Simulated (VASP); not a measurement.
Wanted: the native input for a VASP 6.6.1 run.

```yaml
Task: single point
Functional: r2SCAN
Potentials_or_basis: VASP PAW PBE potentials, release 64 (In_d, As)
Cutoff: 520 eV
k_mesh: 8 × 8 × 8
Occupations: fermi-dirac, width 0.02 eV
Spin: no spin polarisation
Dipole_correction: no
Further_INCAR_settings: ALGO = Normal; EDIFF = 1e-07; NBANDS = 16
```

The system is InAs.

```
In As
1.0
    -0.08056    3.05040    3.05040
     3.05040   -0.08056    3.05040
     3.05040    3.05040   -0.08056
In As
1 1
Cartesian
  -0.0129 -0.0129 -0.0129
  1.5180 1.5180 1.5180
```

This cell differs from its parent crystal: epitaxial 111 strain +2.5%.

One way to write it, as run:

POSCAR

```
InAs
1.0
   -0.0805579514      3.0503972791      3.0503972791
    3.0503972791     -0.0805579514      3.0503972791
    3.0503972791      3.0503972791     -0.0805579514
In As
1 1
Direct
   -0.0021474167     -0.0021474167     -0.0021474167
    0.2521474167      0.2521474167      0.2521474167
```

INCAR.step1

```
ALGO = Normal
EDIFF = 1E-4
ENCUT = 520
GGA = PE
ISMEAR = -1
LASPH = T
LCHARG = F
LREAL = F
LWAVE = T
NBANDS = 16
NELM = 60
PREC = Accurate
SIGMA = 0.02
```

INCAR.step2

```
ALGO = Normal
EDIFF = 1E-7
ENCUT = 520
ISIF = 2
ISMEAR = -1
ISTART = 1
LASPH = T
LCHARG = F
LMIXTAU = T
LREAL = F
LWAVE = F
METAGGA = R2SCAN
NBANDS = 16
NELM = 60
PREC = Accurate
SIGMA = 0.02
```

KPOINTS

```
k-points
0
Gamma
  8 8 8
```

Potentials or basis: VASP PAW PBE potentials, release 64 (In_d, As).

The run is started by

```bash
$ cat potpaw_PBE.64/In_d/POTCAR potpaw_PBE.64/As/POTCAR > POTCAR
$ cp INCAR.step1 INCAR
$ mpirun -np 1 vasp_std > vasp.out
$ cp INCAR.step2 INCAR
$ mpirun -np 1 vasp_std > vasp.out
```

Results of the run:

```
Pressure               : -1.8 GPa
Largest force          : 0.010 eV/Å
Band gap on the k mesh : 0.22 eV, indirect (least direct gap 0.25 eV)
```

Caveat: the cell differs from its parent crystal (epitaxial 111 strain +2.5%); the PAW data sets were made with another functional, which shifts forces and pressure a little; spin-orbit coupling is left out, which moves the levels of the heavy elements.

Wall time 2.1 min on 1 thread of Intel Xeon 6975P-C, on a shared host, peak memory 0.23 GiB.
